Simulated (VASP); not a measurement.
# CaC2 (I4/mmm) in VASP: elastic constants with LDA

Aim: the elastic constants of CaC2 with LDA.

All numbers are computed with VASP 6.6.1; they aren't measurements. Logs are shortened: lines on timing, memory, paths and dates and some standing lists are left out, and cuts for length are marked.

## (1) The cell of the first run

It takes space group I4/mmm (No. 139, tetragonal). Conventional cell: a = 3.758 Å, b = 3.758 Å, c = 6.277 Å, α = 90.00°, β = 90.00°, γ = 90.00°. Within 3.3 Å of Ca (site symmetry 4/mmm) lie 10 C at 2.51 to 2.73 Å. Within 1.7 Å of C (site symmetry 4mm) lie 1 C at 1.25 Å.

## (2) Elastic constants, LDA

Input file INCAR:

```
SYSTEM = CaC2
ALGO = Normal
EDIFF = 1E-8
ENCUT = 600
GGA = CA
IBRION = 6
ISIF = 3
ISMEAR = 0
LASPH = .True.
LCHARG = .False.
LREAL = .False.
LWAVE = .False.
NELM = 100
NFREE = 2
NSW = 1
POTIM = 0.015
PREC = Accurate
SIGMA = 0.01
```

Input file KPOINTS:

```
k-points
0
Gamma
  10 10 10
  0 0 0
```

Input file POSCAR:

```
CaC2
1.0
   -1.8789553324      1.8789553324      3.1385490914
    1.8789553324     -1.8789553324      3.1385490914
    1.8789553324      1.8789553324     -3.1385490914
Ca C
1 2
Direct
    0.0000000000      0.0000000000      0.0000000000
    0.5996822185      0.5996822185      0.0000000000
    0.4003177815      0.4003177815      0.0000000000
```

Potentials or basis: VASP PAW LDA potentials, release 64 (Ca_sv, C).

Command:

```bash
cat potpaw_LDA.64/Ca_sv/POTCAR potpaw_LDA.64/C/POTCAR > POTCAR
mpirun -np 1 vasp_std > vasp.out
```

OUTCAR:

```text
SYSTEM = CaC2
   EDIFF = 1E-8
   ENCUT = 600
   GGA = CA
   IBRION = 6
   ISIF = 3
   ISMEAR = 0
   LASPH = .True.
   LREAL = .False.
   NELM = 100
   NFREE = 2
   NSW = 1
   POTIM = 0.015
   PREC = Accurate

 ion  position               nearest neighbor table
   1  0.000  0.000  0.000-   2 2.51   3 2.51
   2  0.600  0.600  0.000-   3 1.25   1 2.51
   3  0.400  0.400  0.000-   2 1.25   1 2.51

  LATTYP: Found a body centered tetragonal cell.
 ALAT       =     3.7579106648
 C/A-ratio  =     1.6703691872

  Lattice vectors:

 A1 = (  -1.8789553324,   1.8789553324,   3.1385490914)
 A2 = (   1.8789553324,  -1.8789553324,   3.1385490914)
 A3 = (   1.8789553324,   1.8789553324,  -3.1385490914)

Analysis of symmetry for initial positions (statically):
=====================================================================
 Subroutine PRICEL returns:
 Original cell was already a primitive cell.

 Routine SETGRP: Setting up the symmetry group for a
 body centered tetragonal supercell.

 Subroutine GETGRP returns: Found 16 space group operations
 (whereof 16 operations were pure point group operations)
 out of a pool of 16 trial point group operations.

The static configuration has the point symmetry D_4h.

Analysis of symmetry for dynamics (positions and initial velocities):
=====================================================================
 Subroutine PRICEL returns:
 Original cell was already a primitive cell.

 Routine SETGRP: Setting up the symmetry group for a
 body centered tetragonal supercell.

 Subroutine GETGRP returns: Found 16 space group operations
 (whereof 16 operations were pure point group operations)
 out of a pool of 16 trial point group operations.

The dynamic configuration has the point symmetry D_4h.

 Subroutine INISYM returns: Found 16 space group operations
 (whereof 16 operations are pure point group operations),
 and found     1 'primitive' translations

----------------------------------------------------------------------------------------

                                     Primitive cell

  volume of cell :      44.3223

  direct lattice vectors                    reciprocal lattice vectors
    -1.878955332  1.878955332  3.138549091     0.000000000  0.266105315  0.159309281
     1.878955332 -1.878955332  3.138549091     0.266105315  0.000000000  0.159309281
     1.878955332  1.878955332 -3.138549091     0.266105315  0.266105315  0.000000000

  length of vectors
     4.112351722  4.112351722  4.112351722     0.310147522  0.310147522  0.376329745

  position of ions in fractional coordinates (direct lattice)
     0.000000000  0.000000000  0.000000000
     0.599682218  0.599682218  0.000000000
     0.400317782  0.400317782  0.000000000

  ion indices of the primitive-cell ions
   primitive index   ion index
                 1           1
                 2           2
                 3           3

----------------------------------------------------------------------------------------

 KPOINTS: k-points

Automatic generation of k-mesh.
 Grid dimensions read from file:
 generate k-points for:   10   10   10

 Generating k-lattice:

[... 116 lines left out ...]
  Direction    XX          YY          ZZ          XY          YZ          ZX
  --------------------------------------------------------------------------------------
  -------------------------------------------------------------------------------------
  Total        0.0591725      0.0591725      0.1877032      0.0000000     -0.0000000      0.0000000
  in kB        2.1389898      2.1389898      6.7851668      0.0000000     -0.0000000      0.0000000
  external PRESSURE =       3.6877155 kB  Pullay stress =       0.0000000 kB
[... 92 lines left out ...]
  FREE ENERGIE OF THE ION-ELECTRON SYSTEM (eV)
  ---------------------------------------------------
  free  energy   TOTEN  =       -22.1830878340 eV

  energy  without entropy=      -22.1830878340  energy(sigma->0) =      -22.18308783

[... ionic steps 4 to 18 ...]

--------------------------------------- Ionic step       19  -------------------------------------------

 number of electron      17.9999999 magnetization

------------------------ aborting loop because EDIFF is reached ----------------------------------------
[... 69 lines left out ...]
--------------------------------------- Ionic step       21  -------------------------------------------

 number of electron      17.9999999 magnetization

 Free energy of the ion-electron system (eV)
  ---------------------------------------------------
  ext. energy  EPLUGINS =         0.00000000
  ---------------------------------------------------
  free energy    TOTEN  =       -22.17705336 eV

  energy without entropy =      -22.17705336  energy(sigma->0) =      -22.17705336

 E-fermi :   1.9480     XC(G=0): -10.1552

 val. band max:        1.7640386657   @ k =  -0.4000  -0.4000   0.4000
 cond. band min:       2.6780743422   @ k =   0.5000   0.5000   0.0000
 fundamental gap:      0.9140356764
 Fermi energy:         1.9479544063

 k-point     1 :       0.0000    0.0000    0.0000
  band No.  band energies     occupation
      1     -36.4361      2.00000
      2     -17.7565      2.00000
      3     -17.7565      2.00000
      4     -17.6358      2.00000
      5     -11.2704      2.00000
      6      -1.1928      2.00000
      7      -0.2022      2.00000
      8       0.6914      2.00000
      9       0.6914      2.00000
     10       4.8107      0.00000
     11       4.8107      0.00000
     12       5.9591      0.00000
     13       7.1570      0.00000
[... 354 lines left out ...]
  band No.  band energies     occupation
      1     -36.4126      2.00000
      2     -17.9215      2.00000
      3     -17.8600      2.00000
      4     -17.6936      2.00000
      5     -10.7959      2.00000
      6      -2.0370      2.00000
      7      -0.8773      2.00000
      8      -0.4306      2.00000
      9       1.1039      2.00000
     10       4.7216      0.00000
     11       6.5364      0.00000
     12       8.5074      0.00000
     13       8.9331      0.00000

 [... further k-points ...]

------------------------ aborting loop because EDIFF is reached ----------------------------------------

  FORCE on cell =-STRESS in cart. coord.  units (eV):
  Direction    XX          YY          ZZ          XY          YZ          ZX
  --------------------------------------------------------------------------------------
  -------------------------------------------------------------------------------------
  Total        0.0325079      0.0325079      1.5761585      0.0000000      0.0000000      0.0000000
  in kB        1.1751087      1.1751087     56.9755655      0.0000000      0.0000000      0.0000000
  external PRESSURE =      19.7752610 kB  Pullay stress =       0.0000000 kB
[... 18 lines left out ...]
  FREE ENERGIE OF THE ION-ELECTRON SYSTEM (eV)
  ---------------------------------------------------
  free  energy   TOTEN  =       -22.1770533642 eV

  energy  without entropy=      -22.1770533642  energy(sigma->0) =      -22.17705336

 INTERNAL STRAIN TENSORS FROM STRAINED CELLS
 ============================================

 INTERNAL STRAIN TENSOR FOR ION    1 for displacements in x,y,z  (eV/Angst):
          X           Y           Z          XY          YZ          ZX
  --------------------------------------------------------------------------------
  x    -0.00000     0.00000     0.00000     0.00000    -0.00000     0.00000
  y    -0.00000     0.00000     0.00000    -0.00000     0.00000    -0.00000
  z     0.00000    -0.00000    -0.00000    -0.00000     0.00000     0.00000

 INTERNAL STRAIN TENSORS FROM DISPLACED ATOMS
 ============================================

 INTERNAL STRAIN TENSOR FOR ION    1 for displacements in x,y,z  (eV/Angst):
          X           Y           Z          XY          YZ          ZX
  --------------------------------------------------------------------------------
  x     0.00000     0.00000     0.00000     0.00000     0.00000     0.00000
  y     0.00000     0.00000     0.00000     0.00000     0.00000     0.00000
  z     0.00000     0.00000     0.00000     0.00000     0.00000     0.00000

 INTERNAL STRAIN TENSOR FOR ION    3 for displacements in x,y,z  (eV/Angst):
          X           Y           Z          XY          YZ          ZX
  --------------------------------------------------------------------------------
  x     0.00000     0.00000     0.00000     0.00000     0.00000    -2.46595
  y     0.00000     0.00000     0.00000     0.00000    -2.46593     0.00000
  z    -1.64120    -1.64120    88.98235     0.00000     0.00000     0.00000

 Eigenvectors and eigenvalues of the dynamical matrix
 ----------------------------------------------------

   1 f  =   56.866821 THz   357.304772 2PiTHz 1896.872955 cm-1   235.182167 meV
             X         Y         Z           dx          dy          dz
      0.000000  0.000000  0.000000    -0.000000   -0.000000    0.000000
      0.000000  0.000000  3.764264    -0.000000   -0.000000   -0.707107
      0.000000  0.000000  2.512834     0.000000    0.000000    0.707107
[... 43 lines left out ...]
   9 f/i=    0.001302 THz     0.008183 2PiTHz    0.043442 cm-1     0.005386 meV
             X         Y         Z           dx          dy          dz
      0.000000  0.000000  0.000000     0.000000   -0.000000   -0.790642
      0.000000  0.000000  3.764264     0.000000   -0.000000   -0.432946
      0.000000  0.000000  2.512834     0.000000   -0.000000   -0.432946

--------------------------------------------------------------------------------------------------------

 ELASTIC MODULI CONTR FROM IONIC RELAXATION (kBar)
 Direction    XX          YY          ZZ          XY          YZ          ZX
 --------------------------------------------------------------------------------
 XX          -1.2253     -1.2253     66.4335      0.0000     -0.0000      0.0000
 YY          -1.2253     -1.2253     66.4335      0.0000     -0.0000      0.0000
 ZZ          66.4335     66.4335  -3601.8933      0.0000      0.0000     -0.0000
 XY           0.0000      0.0000      0.0000      0.0000      0.0000      0.0000
 YZ          -0.0000     -0.0000      0.0000      0.0000   -105.0520      0.0000
 ZX           0.0000      0.0000     -0.0000      0.0000      0.0000   -105.0538
 --------------------------------------------------------------------------------

 TOTAL ELASTIC MODULI (kBar)
 Direction    XX          YY          ZZ          XY          YZ          ZX
 --------------------------------------------------------------------------------
 XX        1159.0207    402.5231    164.9758      0.0000     -0.0000      0.0000
 YY         402.5231   1159.0207    164.9758      0.0000     -0.0000      0.0000
 ZZ         164.9758    164.9758   2766.0568      0.0000      0.0000     -0.0000
 XY           0.0000      0.0000      0.0000    548.0304     -0.0000      0.0000
 YZ          -0.0000     -0.0000      0.0000     -0.0000    -47.4245      0.0000
 ZX           0.0000      0.0000     -0.0000      0.0000      0.0000    -47.4271
 --------------------------------------------------------------------------------
```

Run time: 13 min. Hardware: 1 thread of Intel Xeon 6975P-C (Granite Rapids), shared host; peak memory 0.47 GiB.

What came out:

| Property | Result |
| --- | --- |
| Voigt bulk modulus | 73 GPa |
| Highest phonon frequency at Γ, LO-TO splitting left out | 1897 cm⁻¹ |

Phonon frequencies in cm⁻¹ (negative: imaginary):
```csv
q point,frequencies
"(0.000, 0.000, 0.000)",0 0 0 252 252 308 308 333 1897
```

Elastic tensor in Voigt notation (GPa, in the Cartesian axes of the cell as first typed):
```
116  41  17   0   0   0
 41 116  17   0   0   0
 17  17 277   0   0   0
  0   0   0  -5   0   0
  0   0   0   0  -5   0
  0   0   0   0   0  55
```

Clamped-ion elastic tensor (GPa):
```
116  41  10   0   0   0
 41 116  10   0   0   0
 10  10 637   0   0   0
  0   0   0   6   0   0
  0   0   0   0   6   0
  0   0   0   0   0  55
```

On the elastic constants: the cell is under a pressure of 0.37 GPa, the mean of the first three numbers on OUTCAR's first "in kB" line. By the convention of its IBRION = 6 tables, VASP leaves the pressure out of the nine constants of the upper-left block (C11, C12, …, C33). The slopes of stress against strain, which give the moduli and decide stability, include it. So 0.37 GPa was added to those nine, and the others, such as C44, are unchanged. The table in the OUTCAR excerpt is as VASP printed it.

Caveat: the elastic tensor has a negative eigenvalue, so either the cell is unstable as it stands or the mesh is too thin.
